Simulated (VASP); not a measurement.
Ga2O3: single point with r2SCAN

Crystal: Ga2O3.

```
CELL_PARAMETERS angstrom
6.12741 -1.51956 -0.00253
6.12741 1.51956 -0.00253
-1.38364 0.00000 5.47185
ATOMIC_POSITIONS crystal
Ga 0.33995 0.33995 0.68879
Ga 0.66005 0.66005 0.31121
Ga 0.91243 0.91243 0.21109
Ga 0.08757 0.08757 0.78891
O 0.50151 0.50151 0.74312
O 0.49849 0.49849 0.25688
O 0.82688 0.82688 0.43816
O 0.17312 0.17312 0.56184
O 0.16609 0.16609 0.10587
O 0.83391 0.83391 0.89413
```

This cell differs from its parent crystal: uniaxial z strain -3.0%.

```
Program             : VASP 6.6.1
Task                : single point
Functional          : r2SCAN
Potentials or basis : VASP PAW PBE potentials, release 64 (Ga_d, O)
Cutoff              : 520 eV
k mesh              : 8 × 8 × 4
Occupations         : gaussian, width 0.01 eV
Spin                : no spin polarisation
```

```json
{"Pressure": "8.2 GPa", "Largest force": "0.078 eV/Å", "Band gap on the k mesh": "3.19 eV"}
```

Forces in eV/Å, atoms in the order of the input:
```
Ga  -0.008  0.000 -0.028
Ga   0.008  0.000  0.028
Ga  -0.028  0.000  0.014
Ga   0.028  0.000 -0.014
O   -0.071  0.000 -0.028
O    0.071  0.000  0.028
O   -0.031  0.000  0.062
O    0.031  0.000 -0.062
O    0.070  0.000  0.036
O   -0.070  0.000 -0.036
```

Stress tensor (GPa, compression positive):
```
 6.29  0.00  0.34
 0.00  5.05  0.00
 0.34  0.00 13.16
```

Levels at points of the mesh, in eV from the valence-band top:
```tsv
k point	band 41	band 42	band 43	band 44	band 45	band 46	band 47	band 48
(0.00, 0.00, 0.00)	-0.76	-0.58	-0.33	0.00	3.19	6.61	7.22	7.63
(0.50, 0.00, 0.00)	-0.71	-0.69	-0.53	-0.13	6.50	7.65	8.26	8.49
(0.50, 0.50, 0.00)	-0.80	-0.75	-0.52	-0.15	5.33	5.70	6.27	7.40
(0.00, 0.00, 0.50)	-0.83	-0.77	-0.56	-0.36	5.47	5.73	7.61	7.99
(0.50, 0.00, 0.50)	-1.23	-1.20	-0.82	-0.76	7.84	7.89	8.74	8.83
(0.50, 0.50, 0.50)	-0.78	-0.67	-0.66	-0.06	5.99	6.02	7.11	7.42
```

Run time: 22 min on 1 thread of Intel(R) Xeon(R) 6975P-C (Granite Rapids) (shared host), peak memory 0.54 GiB.

Caveat: the cell differs from its parent crystal (uniaxial z strain -3.0%); the stress differs along the axes, from 5 to 13 GPa; the PAW data sets were made with another functional, which shifts forces and pressure a little. A k mesh can miss the band edges.
